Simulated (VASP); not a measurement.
# Sr8Ti8HO24 (a cell with a defect) in VASP: notebook, part 2 of 2

VASP 6.6.1.

**3. Single point, PBE, collinear spin**

INCAR reads:

```
  PREC = Accurate
  ENCUT = 520
  EDIFF = 1E-6
  ISMEAR = 0
  SIGMA = 0.05
  LREAL = Auto
  LASPH = T
  NELM = 150
  ALGO = Normal
  ISIF = 2
  LWAVE = F
  LCHARG = F
  ISPIN = 2
  MAGMOM = 0 0 0 0 0 0 0 0 0.06 0.06 0.06 0.06 0.11 0.11 0.1 0.1 -0.01 -0.01 -0.01 -0.01 -0.01 -0.01 -0.01 -0.01 0 0 0 0 -0.01 -0.01 -0.01 -0.01 0 0 0 0 -0.01 -0.01 -0.01 -0.01 0
  LORBIT = 11
  LMAXMIX = 4
  GGA = PE
  NBANDS = 190
  LUSENCCL = F
```

KPOINTS reads:

```
Automatic mesh
0
Gamma
  2 2 2
```

POSCAR reads:

```
Sr8Ti8HO24
1.0
    7.8105600000      0.0000000000      0.0000000000
    0.0000000000      7.8105600000      0.0000000000
    0.0000000000      0.0000000000      7.8105600000
Sr Ti O H
8 8 24 1
Direct
    0.2525571231      0.2521305121      0.2517426705
    0.2554890225      0.2440215337      0.7518133604
    0.2654743055      0.7576742485      0.2517295828
    0.2606928588      0.7563617509      0.7520492724
    0.7402495005      0.2482843446      0.2519455715
    0.7421258691      0.2433752369      0.7518646710
    0.7289956509      0.7609791697      0.2517873527
    0.7405397521      0.7520460248      0.7521623908
   -0.0018938780     -0.0086516998      0.0054989168
   -0.0019399160     -0.0088374983      0.4985863867
   -0.0011552739      0.4929398636     -0.0145857715
   -0.0010397925      0.4931198163      0.5187684954
    0.4980743953      0.0037556799      0.0013259884
    0.4979673175      0.0036861325      0.5021952492
    0.4982007228      0.5013972496      0.0007882269
    0.4981288471      0.5014448673      0.5026383254
    0.2471742099     -0.0006901311     -0.0024348463
    0.2472064792     -0.0014608741      0.5057456716
    0.2463643763      0.5043285839      0.0143974856
    0.2462682826      0.5054303682      0.4892874439
    0.7487983983      0.0045514055      0.0062882699
    0.7488096588      0.0054236456      0.4970059805
    0.7501586694      0.5002633803     -0.0162756304
    0.7503045139      0.4996382521      0.5200439349
    0.0009417030      0.2551560318     -0.0315992656
    0.0017226235      0.2554093302      0.5350019713
   -0.0049200062      0.7500117802      0.0490012166
   -0.0056535247      0.7498823657      0.4544548983
    0.4961049772      0.2520972796      0.0098511790
    0.4953614644      0.2521484471      0.4935231237
    0.5003726722      0.7526243195     -0.0060753693
    0.5012371779      0.7527021330      0.5092993735
    0.0021230446      0.0407447169      0.2515589630
   -0.0061765543     -0.0337850463      0.7514753846
   -0.0162025871      0.4723580573      0.2518731340
    0.0130508360      0.5463816950      0.7520250282
    0.4940587721     -0.0042133779      0.2516235347
    0.5018708541      0.0104702566      0.7516648344
    0.5124062184      0.5100854236      0.2517077450
    0.4833138289      0.4937410670      0.7516978662
    0.9918959441      0.5983744306      0.2526005718
```

Potentials or basis: VASP PAW PBE potentials, release 64 (Sr_sv, Ti_sv, O, H).

Command:

```bash
$ cat potpaw_PBE.64/Sr_sv/POTCAR potpaw_PBE.64/Ti_sv/POTCAR potpaw_PBE.64/O/POTCAR potpaw_PBE.64/H/POTCAR > POTCAR
$ mpirun -np 1 vasp_std > vasp.out
```

OUTCAR:

```text
PREC = Accurate
   ENCUT = 520
   EDIFF = 1E-6
   ISMEAR = 0
   LREAL = Auto
   LASPH = T
   NELM = 150
   ISIF = 2
   ISPIN = 2
   LORBIT = 11
   GGA = PE

 ion  position               nearest neighbor table
   1  0.253  0.252  0.252-  33 2.56  30 2.68  29 2.68  19 2.71  20 2.71  35 2.71  37 2.75  17 2.80
                            18 2.80  39 2.86  26 2.96  25 2.96  14 3.36  13 3.36  16 3.36  15 3.36
   2  0.255  0.244  0.752-  26 2.61  25 2.61  40 2.64  38 2.65  17 2.71  18 2.72  30 2.75  29 2.76
                            19 2.89  20 2.89  34 2.98  36 3.03  13 3.30  14 3.30  12 3.33  11 3.34
   3  0.265  0.758  0.252-  41 2.47  37 2.58  27 2.64  28 2.64  20 2.71  19 2.72  31 2.72  32 2.73
                            39 2.73  18 2.74  17 2.74  33 3.02  35 3.13  14 3.29  13 3.29  16 3.34
   4  0.261  0.756  0.752-  36 2.54  34 2.65  31 2.66  32 2.67  40 2.69  17 2.70  18 2.70  38 2.74
                            20 2.84  19 2.84  27 3.11  28 3.12  13 3.31  14 3.31  15 3.34  16 3.35
   5  0.740  0.248  0.252-  35 2.58  33 2.61  29 2.69  30 2.69  22 2.70  21 2.70  39 2.71  37 2.75
                            24 2.87  23 2.88  25 3.01  26 3.01  14 3.32  13 3.33  16 3.36  15 3.37
   6  0.742  0.243  0.752-  38 2.61  25 2.64  26 2.64  24 2.70  23 2.70  22 2.72  21 2.73  29 2.79
                            30 2.79  40 2.81  34 2.92  36 3.17  13 3.31  14 3.31  12 3.34  11 3.34
   7  0.729  0.761  0.252-  41 2.41  39 2.59  37 2.59  28 2.61  27 2.61  32 2.69  31 2.69  21 2.71
                            22 2.71  23 2.93  24 2.93  35 3.01  33 3.05  14 3.27  13 3.27  16 3.35
   8  0.741  0.752  0.752-  34 2.59  31 2.66  32 2.66  36 2.67  23 2.67  24 2.68  38 2.75  21 2.80
                            22 2.81  40 2.85  27 3.05  28 3.06  15 3.34  16 3.35  13 3.35  14 3.36
   9  0.998  0.991  0.005-  27 1.92  17 1.95  21 1.95  33 1.96  34 1.99  25 2.08   7 3.37   3 3.38
[... 18 lines left out ...]
  20  0.246  0.505  0.489-  12 1.95  16 1.97   3 2.71   1 2.71   4 2.84   2 2.89
  21  0.749  0.005  0.006-   9 1.95  13 1.96   5 2.70   7 2.71   6 2.73   8 2.80
  22  0.749  0.005  0.497-  10 1.95  14 1.96   5 2.70   7 2.71   6 2.72   8 2.81
[... 10 lines left out ...]
  33  0.002  0.041  0.252-   9 1.96  10 1.97   1 2.56   5 2.61   3 3.02   7 3.05
  34  0.994  0.966  0.751-  10 1.99   9 1.99   8 2.59   4 2.65   6 2.92   2 2.98
  35  0.984  0.472  0.252-  41 0.99  11 2.09  12 2.09   5 2.58   1 2.71   7 3.01   3 3.13
  36  0.013  0.546  0.752-  12 1.87  11 1.87   4 2.54   8 2.67   2 3.03   6 3.17
  37  0.494  0.996  0.252-  13 1.96  14 1.96   3 2.58   7 2.59   1 2.75   5 2.75
  38  0.502  0.010  0.752-  14 1.95  13 1.95   6 2.61   2 2.65   4 2.74   8 2.75
  39  0.512  0.510  0.252-  15 1.96  16 1.96   7 2.59   5 2.71   3 2.73   1 2.86
  40  0.483  0.494  0.752-  16 1.95  15 1.95   2 2.64   4 2.69   6 2.81   8 2.85
  41  0.992  0.598  0.253-  35 0.99   7 2.41   3 2.47

  LATTYP: Found a simple cubic cell.
 ALAT       =     7.8105600000

  Lattice vectors:

 A1 = (   7.8105600000,   0.0000000000,   0.0000000000)
 A2 = (   0.0000000000,   7.8105600000,   0.0000000000)
 A3 = (   0.0000000000,   0.0000000000,   7.8105600000)

Analysis of symmetry for initial positions (statically):
=====================================================================
 Subroutine PRICEL returns:
 Original cell was already a primitive cell.

 Routine SETGRP: Setting up the symmetry group for a
 simple cubic supercell.

 Subroutine GETGRP returns: Found  1 space group operations
 (whereof  1 operations were pure point group operations)
 out of a pool of 48 trial point group operations.

The static configuration has the point symmetry C_1 .

Analysis of symmetry for dynamics (positions and initial velocities):
=====================================================================
 Subroutine PRICEL returns:
 Original cell was already a primitive cell.

[... 204 lines left out ...]
  Fermi-wavevector in a.u.,A,eV,Ry     =   1.435140  2.712022 28.022933  2.059627
  Thomas-Fermi vector in A             =   2.554472
   LORBIT       =     11    0 simple, 1 ext, 2 COOP (PROOUT), +10 PAW based schemes
   GGA     = PE    functional components
   LHFCALC =     F    Hartree Fock is set to
   AEXX    =    0.0000 exact exchange contribution
   IVDW    =     0    specifies the selected vdW correction
   LEPSILON=     F    determine dielectric tensor
   LRPA    =     F    only Hartree local field effects (RPA)
 spin polarized calculation
 Gauss-broadening in eV      SIGMA  =   0.05
  energy-cutoff  :      520.00
  volume of cell :      476.48
 maximum number of plane-waves:     12893
 NGX is ok and might be reduce to    60

 number of electron     321.0000003 magnetization      -0.0002494

 number of electron     321.0000003 magnetization       0.0006201

 Free energy of the ion-electron system (eV)
  ---------------------------------------------------
  ext. energy  EPLUGINS =         0.00000000
  ---------------------------------------------------
  free energy    TOTEN  =      -322.85790633 eV

  energy without entropy =     -322.83700226  energy(sigma->0) =     -322.84745430

 E-fermi :   6.2998     XC(G=0): -11.2897

 val. band max:        6.2968428543   @ k =   0.0000   0.5000   0.0000
 cond. band min:       6.2998544567   @ k =   0.5000   0.0000   0.0000
 fundamental gap:      0.0030116024
 Fermi energy:         6.2998251742

 spin component 1

 k-point     1 :       0.0000    0.0000    0.0000
  band No.  band energies     occupation
      1     -52.2057      1.00000
      2     -52.2007      1.00000
      3     -52.1423      1.00000
      4     -52.1378      1.00000
      5     -51.9745      1.00000
      6     -51.9710      1.00000
[... 1389 lines left out ...]
    171       7.7026      0.00000
    172       7.7043      0.00000
 Fermi energy:         6.2998251742

 spin component 2

 k-point     1 :       0.0000    0.0000    0.0000
  band No.  band energies     occupation
      1     -52.2055      1.00000
      2     -52.2006      1.00000
      3     -52.1421      1.00000
      4     -52.1377      1.00000
      5     -51.9744      1.00000
      6     -51.9710      1.00000
[... 1389 lines left out ...]
    171       7.7027      0.00000
    172       7.7044      0.00000
 [bands above 172 left out]

------------------------ aborting loop because EDIFF is reached ----------------------------------------

  FORCE on cell =-STRESS in cart. coord.  units (eV):
  Direction    XX          YY          ZZ          XY          YZ          ZX
  --------------------------------------------------------------------------------------
  -------------------------------------------------------------------------------------
  Total       21.7976297     16.5225951     19.7500852      0.4410278     -0.0877103      0.0372011
  in kB       73.2948288     55.5574524     66.4099323      1.4829620     -0.2949272      0.1250893
  external PRESSURE =      65.0874045 kB  Pullay stress =       0.0000000 kB

 VOLUME and BASIS-vectors are now :
 -----------------------------------------------------------------------------
  energy-cutoff  :      520.00
  volume of cell :      476.48
      direct lattice vectors                 reciprocal lattice vectors
     7.810560000  0.000000000  0.000000000     0.128031793  0.000000000  0.000000000
     0.000000000  7.810560000  0.000000000     0.000000000  0.128031793  0.000000000
     0.000000000  0.000000000  7.810560000     0.000000000  0.000000000  0.128031793

 POSITION                                       TOTAL-FORCE (eV/Angst)
 -----------------------------------------------------------------------------------
      1.97261      1.96928      1.96625        -0.018462      0.012042      0.005132
      1.99551      1.90594      5.87208         0.007523     -0.006217      0.004628
      2.07350      5.91786      1.96615        -0.056557     -0.000608      0.003425
      2.03616      5.90761      5.87393        -0.030841     -0.010504     -0.006434
      5.78176      1.93924      1.96784         0.010213      0.017578      0.001084
      5.79642      1.90090      5.87248        -0.012852     -0.003548     -0.005590
[... 33 lines left out ...]
      3.77495      3.85639      5.87118         0.005129     -0.004054      0.003853
      7.74726      4.67364      1.97295         0.018248      0.028658     -0.002461
 -----------------------------------------------------------------------------------
    total drift:                                0.050102     -0.065484     -0.043649

  FREE ENERGIE OF THE ION-ELECTRON SYSTEM (eV)
  ---------------------------------------------------
  free  energy   TOTEN  =      -322.8579063350 eV

  energy  without entropy=     -322.8370022611  energy(sigma->0) =     -322.84745430

 total charge

# of ion       s       p       d       tot
------------------------------------------
    1        1.999   5.799   0.209   8.007
    2        2.001   5.801   0.217   8.020
    3        2.002   5.804   0.227   8.034
    4        2.001   5.803   0.221   8.025
    5        2.000   5.800   0.210   8.009
    6        2.001   5.801   0.217   8.019
[... 33 lines left out ...]
   40        1.564   3.497   0.000   5.061
   41        0.609   0.133   0.000   0.742
--------------------------------------------------
tot         71.968 181.008  16.088 269.064

 magnetization (x)

# of ion       s       p       d       tot
------------------------------------------
    1        0.000   0.000   0.000   0.000
    2        0.000   0.000   0.000   0.000
    3       -0.000   0.000   0.000   0.000
    4       -0.000   0.000   0.000   0.000
    5        0.000   0.000   0.000   0.000
    6        0.000   0.000   0.000   0.000
[... 33 lines left out ...]
   40       -0.000  -0.000   0.000  -0.000
   41        0.000  -0.000   0.000   0.000
--------------------------------------------------
tot          0.000  -0.000   0.001   0.001
```

Wall time 14 min (1 × NVIDIA H100 80GB with 1 thread of AMD EPYC 7R13 (Zen 3), shared host); peak memory 2.2 GiB.

What came out:

| Quantity | Value |
| --- | --- |
| Free energy | -322.8579 eV |
| Pressure | 6.5 GPa |
| Largest force | 0.083 eV/Å |
| Net moment | 0.00 μB per cell |
| Valence electrons inside the program's atomic spheres | Sr 8.01, 8.02, 8.03, 8.04 (each value once); Ti 10.28, 10.36, 10.37, 10.35, 10.32 (each value once); O 5.06, 5.05, 5.04, 5.07, 5.17, 5.09 (each value once); H 0.74 |

Forces in eV/Å, atoms in the order of the input:
```
Sr  -0.018  0.012  0.005
Sr   0.008 -0.006  0.005
Sr  -0.057 -0.001  0.003
Sr  -0.031 -0.011 -0.006
Sr   0.010  0.018  0.001
Sr  -0.013 -0.004 -0.006
Sr   0.041  0.001 -0.002
Sr   0.020 -0.009 -0.013
Ti   0.005 -0.079 -0.014
Ti   0.003 -0.072  0.012
Ti   0.001  0.073  0.039
Ti  -0.014  0.053 -0.056
Ti  -0.003 -0.031 -0.028
Ti   0.004 -0.029  0.015
Ti   0.009 -0.014 -0.020
Ti   0.016  0.000  0.015
O    0.019  0.019  0.004
O    0.019  0.023 -0.009
O   -0.002  0.007  0.004
O    0.022 -0.002 -0.006
O   -0.012  0.018  0.001
O   -0.010  0.016  0.001
O    0.003  0.004  0.015
O   -0.017  0.003 -0.009
O   -0.005 -0.003  0.014
O   -0.004 -0.033 -0.008
O   -0.004 -0.022 -0.022
O    0.002 -0.005  0.010
O    0.004 -0.002  0.008
O   -0.002  0.000 -0.004
O    0.001  0.007  0.011
O   -0.006  0.003  0.003
O   -0.005  0.029  0.016
O    0.000  0.030  0.009
O   -0.003 -0.066 -0.001
O   -0.004  0.023 -0.005
O    0.004  0.023  0.008
O    0.001  0.007  0.004
O   -0.007 -0.005  0.006
O    0.005 -0.004  0.004
H    0.018  0.029 -0.002
```

Stress tensor (GPa, compression positive):
```
 7.33  0.15  0.01
 0.15  5.56 -0.03
 0.01 -0.03  6.64
```

Levels at points of the mesh, in eV from the Fermi level:
Spin up:
| k point | band 157 | band 158 | band 159 | band 160 | band 161 | band 162 | band 163 | band 164 |
| --- | --- | --- | --- | --- | --- | --- | --- | --- |
| (0.00, 0.00, 0.00) | -2.28 | -2.24 | -2.21 | -2.19 | -0.06 | -0.02 | -0.02 | 0.07 |
| (0.50, 0.00, 0.00) | -2.71 | -2.70 | -2.67 | -2.27 | 0.00 | 0.25 | 0.88 | 0.92 |
| (0.00, 0.50, 0.00) | -2.71 | -2.68 | -2.40 | -2.21 | 0.00 | 0.01 | 0.83 | 0.87 |
| (0.00, 0.00, 0.50) | -2.72 | -2.64 | -2.21 | -2.19 | 0.04 | 0.05 | 0.64 | 0.68 |
| (0.50, 0.50, 0.00) | -2.80 | -2.75 | -2.69 | -2.65 | 0.82 | 0.86 | 0.90 | 0.96 |
| (0.00, 0.50, 0.50) | -2.77 | -2.65 | -2.65 | -2.62 | 0.67 | 0.83 | 0.84 | 0.90 |
| (0.50, 0.00, 0.50) | -2.73 | -2.72 | -2.68 | -2.67 | 0.62 | 0.91 | 0.91 | 0.95 |
| (0.50, 0.50, 0.50) | -2.75 | -2.74 | -2.71 | -2.70 | 0.85 | 1.04 | 1.19 | 1.22 |
Spin down:
```tsv
k point	band 158	band 159	band 160	band 161	band 162	band 163
(0.00, 0.00, 0.00)	-2.24	-2.21	-2.19	-0.06	-0.02	-0.02
(0.50, 0.00, 0.00)	-2.70	-2.67	-2.27	0.00	0.25	0.88
(0.00, 0.50, 0.00)	-2.68	-2.40	-2.21	0.00	0.01	0.83
(0.00, 0.00, 0.50)	-2.64	-2.21	-2.19	0.04	0.05	0.64
(0.50, 0.50, 0.00)	-2.75	-2.69	-2.65	0.82	0.86	0.90
(0.00, 0.50, 0.50)	-2.65	-2.65	-2.62	0.67	0.84	0.84
(0.50, 0.00, 0.50)	-2.72	-2.68	-2.67	0.62	0.91	0.91
(0.50, 0.50, 0.50)	-2.74	-2.71	-2.70	0.85	1.04	1.19
```

Caveat: the k points lie up to 0.40 Å⁻¹ apart; semilocal functionals often make such compounds metallic where correlation or magnetic order opens a gap, which also shifts bond lengths.

**4. Single point, PBE, collinear spin**

INCAR reads:

```
PREC = Accurate ; ENCUT = 520
EDIFF = 1E-6 ; ISMEAR = 0
SIGMA = 0.05 ; LREAL = Auto
LASPH = T ; NELM = 150
ALGO = Normal ; ISIF = 2
LWAVE = F ; LCHARG = F
ISPIN = 2 ; MAGMOM = 0 0 0 0 0 0 0.5 0 0 0 0 0 0 0 0 0 0 0 0 0 0 0 0 0 0 0 0 0.5 0 0 0 0 0 0 0.5 0 0 0 0 0 0.5
LORBIT = 11 ; LMAXMIX = 4
GGA = PE ; NELECT = 320.0
NBANDS = 190 ; LUSENCCL = F
```

KPOINTS reads:

```
regular mesh
0
Gamma
  2 2 2
```

POSCAR is that of step 3.

Command:

```bash
$ cat potpaw_PBE.64/Sr_sv/POTCAR potpaw_PBE.64/Ti_sv/POTCAR potpaw_PBE.64/O/POTCAR potpaw_PBE.64/H/POTCAR > POTCAR
$ mpirun -np 1 vasp_std > vasp.out
```

It took 11 min on 1 × NVIDIA H100 80GB with 1 thread of AMD EPYC 7R13 (Zen 3), shared host; peak memory 2.1 GiB.

It converged, with:

| Quantity | Value |
| --- | --- |
| Free energy | -329.0072 eV |
| Largest force | 0.244 eV/Å |
| Net moment | 0.00 μB per cell |
| Valence electrons inside the program's atomic spheres | Sr 8.00, 8.01, 8.02, 8.03 (each value once); Ti 10.24, 10.33, 10.30, 10.27 (each value once); O 5.05, 5.04, 5.06, 5.03, 5.17, 5.09, 5.07 (each value once); H 0.74 |

Forces in eV/Å, atoms in the order of the input:
```
Sr  -0.133  0.027  0.007
Sr  -0.108 -0.003  0.003
Sr  -0.173 -0.032  0.005
Sr  -0.145 -0.019 -0.008
Sr   0.136  0.045  0.003
Sr   0.093  0.002 -0.007
Sr   0.167 -0.031  0.000
Sr   0.124 -0.005 -0.015
Ti   0.006 -0.241  0.033
Ti   0.001 -0.235 -0.012
Ti  -0.004 -0.088 -0.032
Ti  -0.019 -0.107  0.016
Ti  -0.001 -0.044 -0.020
Ti   0.005 -0.044  0.023
Ti   0.001 -0.045 -0.050
Ti   0.006 -0.034  0.049
O    0.166  0.048 -0.011
O    0.168  0.053  0.000
O    0.127  0.030  0.017
O    0.152  0.021 -0.020
O   -0.162  0.041 -0.014
O   -0.159  0.038  0.010
O   -0.120  0.029  0.049
O   -0.140  0.028 -0.044
O   -0.007  0.132  0.030
O   -0.006  0.100 -0.024
O   -0.002  0.098 -0.056
O    0.005  0.114  0.043
O    0.009 -0.018  0.021
O    0.004 -0.014 -0.019
O   -0.003  0.034  0.008
O   -0.010  0.032  0.003
O   -0.007  0.004  0.007
O    0.000  0.065  0.002
O    0.009 -0.049 -0.004
O    0.002  0.011 -0.001
O    0.003  0.015  0.002
O   -0.001  0.002  0.002
O   -0.021 -0.003  0.003
O    0.019 -0.004  0.005
H    0.015  0.046 -0.003
```

Levels at points of the mesh, in eV from the Fermi level:
Spin up:
```tsv
k point	band 156	band 157	band 158	band 159	band 160	band 161	band 162	band 163	band 164	band 165
(0.00, 0.00, 0.00)	-0.59	-0.52	-0.43	-0.40	-0.37	1.53	1.58	1.63	1.70	1.76
(0.50, 0.00, 0.00)	-0.91	-0.88	-0.88	-0.83	-0.52	1.54	2.00	2.51	2.51	2.58
(0.00, 0.50, 0.00)	-0.92	-0.91	-0.88	-0.58	-0.40	1.63	1.65	2.50	2.52	2.56
(0.00, 0.00, 0.50)	-0.93	-0.92	-0.81	-0.38	-0.37	1.69	1.69	2.35	2.39	2.52
(0.50, 0.50, 0.00)	-1.00	-0.98	-0.94	-0.86	-0.82	2.48	2.52	2.52	2.55	2.61
(0.00, 0.50, 0.50)	-0.94	-0.90	-0.83	-0.83	-0.80	2.34	2.49	2.54	2.54	2.58
(0.50, 0.00, 0.50)	-0.96	-0.91	-0.90	-0.85	-0.84	2.36	2.49	2.52	2.54	2.57
(0.50, 0.50, 0.50)	-0.99	-0.91	-0.91	-0.88	-0.86	2.61	2.76	2.91	2.94	2.94
```
Spin down:
```csv
k point,band 157,band 158,band 159,band 160,band 161,band 162,band 163,band 164
"(0.00, 0.00, 0.00)",-0.52,-0.43,-0.40,-0.37,1.53,1.58,1.63,1.70
"(0.50, 0.00, 0.00)",-0.88,-0.88,-0.83,-0.52,1.54,2.00,2.51,2.51
"(0.00, 0.50, 0.00)",-0.91,-0.88,-0.58,-0.40,1.63,1.65,2.50,2.52
"(0.00, 0.00, 0.50)",-0.92,-0.81,-0.38,-0.37,1.69,1.69,2.35,2.39
"(0.50, 0.50, 0.00)",-0.98,-0.94,-0.86,-0.82,2.48,2.52,2.52,2.55
"(0.00, 0.50, 0.50)",-0.90,-0.83,-0.83,-0.80,2.34,2.49,2.54,2.54
"(0.50, 0.00, 0.50)",-0.91,-0.90,-0.85,-0.84,2.36,2.49,2.52,2.54
"(0.50, 0.50, 0.50)",-0.91,-0.91,-0.88,-0.86,2.61,2.76,2.91,2.94
```

Caveat: the cell carries a net charge on a neutralising background, which shifts energy and pressure; the cell is charged against a uniform background, so pressure and absolute levels hang on convention.
